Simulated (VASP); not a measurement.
Write the native input for VASP 6.6.1 that does the following.

| Quantity | Value |
| --- | --- |
| Task | single point |
| Functional | PBE |
| Potentials or basis | VASP PAW PBE potentials, release 64 (Ge_d, P) |
| Cutoff | 520 eV |
| k mesh | 6 × 6 × 2 |
| Occupations | gaussian, width 0.1 eV |
| Spin | no spin polarisation |
| Dipole correction | no |
| Further INCAR settings | ALGO = Normal; EDIFF = 1e-06; NBANDS = 42 |

The structure of Ge2P lies in POSCAR:

```
Ge2P
1.0
    3.2958126900      0.0000000000      0.0000000000
   -1.6479063500      2.8542575200      0.0000000000
    0.0000000000      0.0000000000     11.4449453900
Ge P
4 2
Direct
    0.6666666700      0.3333333300      0.8998116300
    0.3333333300      0.6666666700      0.3998116300
    0.6666666700      0.3333333300      0.6001883700
    0.3333333300      0.6666666700      0.1001883700
    0.0000000000      0.0000000000      0.7500000000
    0.0000000000      0.0000000000      0.2500000000
```

The cell was generated, and may not be a known phase.

The input as run:

INCAR

```
PREC = Accurate ; ENCUT = 520
EDIFF = 1E-6 ; ISMEAR = 0
SIGMA = 0.1 ; LREAL = False
LASPH = True ; NELM = 60
ALGO = Normal ; ISIF = 2
LWAVE = False ; LCHARG = True
GGA = PE ; LELF = True
LVHAR = True ; NBANDS = 42
```

KPOINTS

```
Automatic mesh
0
Gamma
  6 6 2
```

Potentials or basis: VASP PAW PBE potentials, release 64 (Ge_d, P).

Command:

```console
$ cat potpaw_PBE.64/Ge_d/POTCAR potpaw_PBE.64/P/POTCAR > POTCAR
$ mpirun -np 1 vasp_std > vasp.out
```

It gave:

```yaml
Pressure: 3.6 GPa
Largest_force: 0.403 eV/Å
Band_gap_on_the_k_mesh: zero (bands 33 and 34 overlap by 6.52 eV)
```

Caveat: the k points lie up to 0.37 Å⁻¹ apart, too coarse for converged energies and pressures of a metal.

Run time: 44 s on 1 thread of Intel(R) Xeon(R) 6975P-C (Granite Rapids), on a shared host, peak memory 0.26 GiB.
